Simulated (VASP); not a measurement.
Wanted: the native input for a VASP 6.6.1 run.

| Quantity | Value |
| --- | --- |
| Task | single point |
| Functional | PBE |
| Potentials or basis | VASP PAW PBE potentials, release 64 (Si) |
| Cutoff | 520 eV |
| k mesh | 15 × 15 × 15 |
| Occupations | methfessel-paxton, width 0.05 eV |
| Spin | no spin polarisation |
| Dipole correction | no |
| Further INCAR settings | ALGO = Normal; EDIFF = 1e-06; NBANDS = 11 |

The structure of Si lies in POSCAR:

```
Si
1.0
    0.0000000000      2.5924071365      2.5924071365
    2.5924071365      0.0000000000      2.5924071365
    2.5924071365      2.5924071365      0.0000000000
Si
2
Direct
    0.0000000000      0.0000000000      0.0000000000
    0.2500000000      0.2500000000      0.2500000000
```

These files were run (other wordings do the same):

INCAR

```
PREC     = Accurate       # precision mode
ENCUT    = 520            # plane-wave cutoff, eV
EDIFF    = 1E-6           # SCF threshold, eV
ISMEAR   = 1              # smearing method
SIGMA    = 0.05           # smearing width, eV
LREAL    = F              # projectors in reciprocal space
LASPH    = T              # aspherical terms in the spheres
NELM     = 100            # most SCF steps
ALGO     = Normal         # electronic algorithm
ISIF     = 2              # what is computed and relaxed
LWAVE    = F              # write WAVECAR
LCHARG   = F              # write CHGCAR
GGA      = PE             # functional
NBANDS   = 11             # bands
```

KPOINTS

```
Automatic mesh
0
Gamma
  15 15 15
```

Potentials or basis: VASP PAW PBE potentials, release 64 (Si).

Launch:

```sh
$ cat potpaw_PBE.64/Si/POTCAR > POTCAR
$ mpirun -np 1 vasp_std > vasp.out
```

Results of the run:

| Quantity | Value |
| --- | --- |
| Pressure | 19.9 GPa |
| Band gap on the k mesh | 0.31 eV (least direct gap 2.61 eV) |

Caveat: the cell stands under pressure; an odd mesh through Γ misses points on the zone boundary, where band edges can lie.

Wall time 28 s on 1 thread of AMD EPYC 7R13 Processor (Zen 3), on a shared host, peak memory 0.14 GiB.
